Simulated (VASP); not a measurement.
Wanted: the native input for a VASP 6.6.1 run.

```
Task                   : single point
Functional             : PBE
Potentials or basis    : VASP PAW PBE potentials, release 64 (Mo_sv, Pt)
Cutoff                 : 520 eV
k mesh                 : 12 × 12 × 18
Occupations            : gaussian, width 0.1 eV
Spin                   : no spin polarisation
Dipole correction      : no
Further INCAR settings : ALGO = Fast; EDIFF = 1e-07; NBANDS = 26
```

The structure of Mo2Pt lies in POSCAR:

```
Mo2Pt
1.0
    4.4878733496      0.0000000000      0.0000000000
   -2.2439366748      3.8866123297      0.0000000000
    0.0000000000      0.0000000000      2.7097844046
Mo Pt
2 1
Direct
    0.3333333333      0.6666666667      0.5000000000
    0.6666666667      0.3333333333      0.5000000000
    0.0000000000      0.0000000000      0.0000000000
```

These files were run (other wordings do the same):

INCAR

```
PREC = Accurate
ENCUT = 520
EDIFF = 1E-7
ISMEAR = 0
SIGMA = 0.1
LREAL = False
LASPH = True
NELM = 100
ALGO = Fast
ISIF = 2
LWAVE = False
LCHARG = False
GGA = PE
NBANDS = 26
```

KPOINTS

```
Automatic mesh
0
Gamma
  12 12 18
```

Potentials or basis: VASP PAW PBE potentials, release 64 (Mo_sv, Pt).

Run with:

```bash
$ cat potpaw_PBE.64/Mo_sv/POTCAR potpaw_PBE.64/Pt/POTCAR > POTCAR
$ mpirun -np 1 vasp_std > vasp.out
```

It gave:

```
Pressure               : 0.2 GPa
Band gap on the k mesh : zero (bands 19 and 20 overlap by 1.53 eV)
```

Caveat: spin-orbit coupling is left out, which moves the levels of the heavy elements.

Run time: 93 s on 1 thread of Intel(R) Xeon(R) 6975P-C (Granite Rapids), on a shared host, peak memory 0.33 GiB.
